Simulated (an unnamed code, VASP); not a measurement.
# Two plane-wave programs on SnO

```
Sn O
1.0
     3.91244    0.00000    0.00000
     0.00000    3.91244    0.00000
     0.00000    0.00000    5.65743
Sn O
2 2
Direct
  0.50000 0.00000 0.20603
  0.00000 0.50000 0.79397
  0.00000 0.00000 0.00000
  0.50000 0.50000 0.00000
```

Alike in both runs: functional RPBE; k mesh 6 × 6 × 6; no spin polarisation.

The unnamed code relaxed the structure, and its values are those at the end. VASP's run is a single point on that final structure, the one shown.

|  | VASP | unnamed code |
| --- | --- | --- |
| version | VASP 6.6.1 | unnamed code |
| potentials or method | VASP PAW PBE potentials, release 64 (Sn_d, O), cutoff 520 eV | plane waves, PAW |
| occupations | methfessel-paxton of order 1, width 0.01 eV | cold, width 0.01 eV |
| valence electrons in the cell | 40 | 40 |

The unnamed code gave:

| Item | Value |
| --- | --- |
| pressure (GPa) | 0.0 |
| rms of the force components (eV/Å) | 0.001 |

Q: What did VASP give for the same quantities?

A: Pressure (GPa): 0.2; rms of the force components (eV/Å): 0.031.

VASP's potentials were made for PBE, not for RPBE.
